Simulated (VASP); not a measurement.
# GaAs (F-43m) in VASP: single point with HSE06

Aim: the single point of GaAs with HSE06.

All numbers are computed with VASP 6.6.1; they aren't measurements. Logs are shortened: lines on timing, memory, paths and dates and some standing lists are left out, and cuts for length are marked.

**1. The cell of the first run**

The structure is cubic, space group F-43m (No. 216). Conventional cell: a = 5.653 Å, b = 5.653 Å, c = 5.653 Å, α = 90.00°, β = 90.00°, γ = 90.00°. Within 3.2 Å of Ga (site symmetry -43m) lie 4 As at 2.45 Å. Within 3.2 Å of As (site symmetry -43m) lie 4 Ga at 2.45 Å.

**2. Single point, HSE06**

POSCAR

```
GaAs
1.0
    0.0000000000      2.8266500000      2.8266500000
    2.8266500000      0.0000000000      2.8266500000
    2.8266500000      2.8266500000      0.0000000000
Ga As
1 1
Direct
    0.0000000000      0.0000000000      0.0000000000
    0.2500000000      0.2500000000      0.2500000000
```

INCAR.step1

```
SYSTEM = GaAs
  PREC = Accurate
  ENCUT = 400
  EDIFF = 1E-5
  ISMEAR = 0
  SIGMA = 0.01
  LREAL = .FALSE.
  LASPH = .TRUE.
  NELM = 120
  ALGO = Normal
  ISIF = 2
  LWAVE = .TRUE.
  LCHARG = .FALSE.
  GGA = PE
  NBANDS = 16
  GGA_COMPAT = .FALSE.
```

INCAR.step2

```
SYSTEM = GaAs
  PREC = Accurate
  ENCUT = 400
  EDIFF = 1E-6
  ISMEAR = 0
  SIGMA = 0.01
  LREAL = .FALSE.
  LASPH = .TRUE.
  NELM = 120
  ALGO = Normal
  ISIF = 2
  LWAVE = .FALSE.
  LCHARG = .FALSE.
  GGA = PE
  LHFCALC = .TRUE.
  HFSCREEN = 0.2079
  PRECFOCK = Normal
  ISTART = 1
  NBANDS = 16
  GGA_COMPAT = .FALSE.
```

KPOINTS

```
regular mesh
0
G
  6 6 6
  0 0 0
```

Potentials or basis: VASP PAW PBE potentials, release 64 (Ga_d, As).

Run with:

```sh
$ cat potpaw_PBE.64/Ga_d/POTCAR potpaw_PBE.64/As/POTCAR > POTCAR
$ cp INCAR.step1 INCAR
$ mpirun -np 1 vasp_std > vasp.out
$ cp INCAR.step2 INCAR
$ mpirun -np 1 vasp_std > vasp.out
```

OUTCAR:

```text
SYSTEM = GaAs
   PREC = Accurate
   ENCUT = 400
   EDIFF = 1E-6
   ISMEAR = 0
   LREAL = .FALSE.
   LASPH = .TRUE.
   NELM = 120
   ISIF = 2
   GGA = PE
   LHFCALC = .TRUE.
   HFSCREEN = 0.2079
   PRECFOCK = Normal
   ISTART = 1

 ion  position               nearest neighbor table
   1  0.000  0.000  0.000-   2 2.45   2 2.45   2 2.45   2 2.45
   2  0.250  0.250  0.250-   1 2.45   1 2.45   1 2.45   1 2.45

  LATTYP: Found a face centered cubic cell.
 ALAT       =     5.6533000000

  Lattice vectors:

 A1 = (   0.0000000000,   2.8266500000,   2.8266500000)
 A2 = (   2.8266500000,   0.0000000000,   2.8266500000)
 A3 = (   2.8266500000,   2.8266500000,   0.0000000000)

Analysis of symmetry for initial positions (statically):
=====================================================================
 Subroutine PRICEL returns:
 Original cell was already a primitive cell.

 Routine SETGRP: Setting up the symmetry group for a
 face centered cubic supercell.

 Subroutine GETGRP returns: Found 24 space group operations
 (whereof 24 operations were pure point group operations)
 out of a pool of 48 trial point group operations.

The static configuration has the point symmetry T_d .

Analysis of symmetry for dynamics (positions and initial velocities):
=====================================================================
 Subroutine PRICEL returns:
 Original cell was already a primitive cell.

 Routine SETGRP: Setting up the symmetry group for a
 face centered cubic supercell.

 Subroutine GETGRP returns: Found 24 space group operations
 (whereof 24 operations were pure point group operations)
 out of a pool of 48 trial point group operations.

The dynamic configuration has the point symmetry T_d .

 Subroutine INISYM returns: Found 24 space group operations
 (whereof 24 operations are pure point group operations),
 and found     1 'primitive' translations

----------------------------------------------------------------------------------------

                                     Primitive cell

  volume of cell :      45.1696

  direct lattice vectors                    reciprocal lattice vectors
     0.000000000  2.826650000  2.826650000    -0.176887835  0.176887835  0.176887835
     2.826650000  0.000000000  2.826650000     0.176887835 -0.176887835  0.176887835
     2.826650000  2.826650000  0.000000000     0.176887835  0.176887835 -0.176887835

  length of vectors
[... 81 lines left out ...]
   POTIM  = 0.5000    time-step for ionic-motion
   TEBEG  =    0.0;   TEEND  =   0.0 temperature during run
   PSTRESS=    0.0 pullay stress
   NELECT =      18.0000    total number of electrons
   NUPDOWN=      -1.0000    fix difference up-down
   EMIN   =  10.00;   EMAX   =-10.00  energy-range for DOS
   EFERMI =   0.00;   METHOD = LEGACY
   ISMEAR =     0;   SIGMA  =   0.01  broadening in eV -4-tet -1-fermi 0-gaus
   EFERMI_NEDOS =   21; number of points for ismear=-14 and -15
   IALGO  =     38    algorithm
   IMIX   =      1    mixing-type and parameters
     AMIX     =   0.40;   BMIX     =  1.00
     AMIX_MAG =   1.60;   BMIX_MAG =  1.00
  volume/ion in A,a.u.               =      22.58       152.41
  Fermi-wavevector in a.u.,A,eV,Ry     =   1.204713  2.276578 19.746593  1.451334
  Thomas-Fermi vector in A             =   2.340430
   LORBIT       =      0    0 simple, 1 ext, 2 COOP (PROOUT), +10 PAW based schemes
   GGA     = PE    functional components
   LHFCALC =     T    Hartree Fock is set to
   PRECFOCK=normal    Normal, Fast or Accurate (Low or Medium for compatibility)
   ENCUT4O =  -1.0   cutoff for four orbital integrals eV
   NKREDX  =     1    reduce k-point grid by
   NKREDY  =     1    reduce k-point grid by
   NKREDZ  =     1    reduce k-point grid by
   AEXX    =    0.2500 exact exchange contribution
   HFSCREEN=    0.2079 screening length (either q_TF or 0.3 A-1)
   HFSCREENC=   0.2079 screening length for correlation (either q_TF or 0.3 A-1)
   ENCUTFOCK=  -1.0 apply spherical cutoff to Coloumb kernel
   IVDW    =     0    specifies the selected vdW correction
   LEPSILON=     F    determine dielectric tensor
   LRPA    =     F    only Hartree local field effects (RPA)
 non-spin polarized calculation
 Gauss-broadening in eV      SIGMA  =   0.01
  energy-cutoff  :      400.00
  volume of cell :       45.17
 maximum number of plane-waves:       869
 NGX is ok and might be reduce to    28

 number of electron      17.9999984 magnetization

 Free energy of the ion-electron system (eV)
  ---------------------------------------------------
  ext. energy  EPLUGINS =         0.00000000
  ---------------------------------------------------
  free energy    TOTEN  =        -9.84365513 eV

  energy without entropy =       -9.84365513  energy(sigma->0) =       -9.84365513

 E-fermi :   3.5559     XC(G=0):  -7.9671

 val. band max:        3.5098256176   @ k =   0.0000   0.0000   0.0000
 cond. band min:       4.9280453373   @ k =   0.0000   0.0000   0.0000
 fundamental gap:      1.4182197197
 Fermi energy:         3.5558523589

 k-point     1 :       0.0000    0.0000    0.0000
  band No.  band energies     occupation
      1     -13.8584      2.00000
      2     -13.8584      2.00000
      3     -13.8584      2.00000
      4     -13.7775      2.00000
      5     -13.7775      2.00000
      6     -10.4534      2.00000
[... 281 lines left out ...]
      3     -13.8158      2.00000
      4     -13.7909      2.00000
      5     -13.7709      2.00000
      6      -7.6670      2.00000
[... 8 lines left out ...]
     15      16.9644      0.00000
     16      18.0198      0.00000

------------------------ aborting loop because EDIFF is reached ----------------------------------------

  FORCE on cell =-STRESS in cart. coord.  units (eV):
  Direction    XX          YY          ZZ          XY          YZ          ZX
  --------------------------------------------------------------------------------------
  -------------------------------------------------------------------------------------
  Total        0.2195694      0.2195694      0.2195694      0.0000000     -0.0000000     -0.0000000
  in kB        7.7881846      7.7881846      7.7881846      0.0000000     -0.0000000     -0.0000000
  external PRESSURE =       7.7881846 kB  Pullay stress =       0.0000000 kB

 VOLUME and BASIS-vectors are now :
 -----------------------------------------------------------------------------
  energy-cutoff  :      400.00
  volume of cell :       45.17
      direct lattice vectors                 reciprocal lattice vectors
     0.000000000  2.826650000  2.826650000    -0.176887835  0.176887835  0.176887835
     2.826650000  0.000000000  2.826650000     0.176887835 -0.176887835  0.176887835
     2.826650000  2.826650000  0.000000000     0.176887835  0.176887835 -0.176887835

 POSITION                                       TOTAL-FORCE (eV/Angst)
 -----------------------------------------------------------------------------------
      0.00000      0.00000      0.00000         0.000000      0.000000      0.000000
      1.41332      1.41332      1.41332        -0.000000     -0.000000     -0.000000
 -----------------------------------------------------------------------------------
    total drift:                                0.000049      0.000039      0.000029

  FREE ENERGIE OF THE ION-ELECTRON SYSTEM (eV)
  ---------------------------------------------------
  free  energy   TOTEN  =        -9.8436551303 eV

  energy  without entropy=       -9.8436551303  energy(sigma->0) =       -9.84365513
```

Run time: 55 min. Hardware: 1 thread of Intel Xeon 8259CL, shared host; peak memory 0.28 GiB.

What came out:

```
Free energy            : -9.8437 eV
Pressure               : 0.8 GPa
Band gap on the k mesh : 1.42 eV
```

Caveat: the PAW data sets were made with another functional, which shifts forces and pressure a little. A k mesh can miss the band edges.
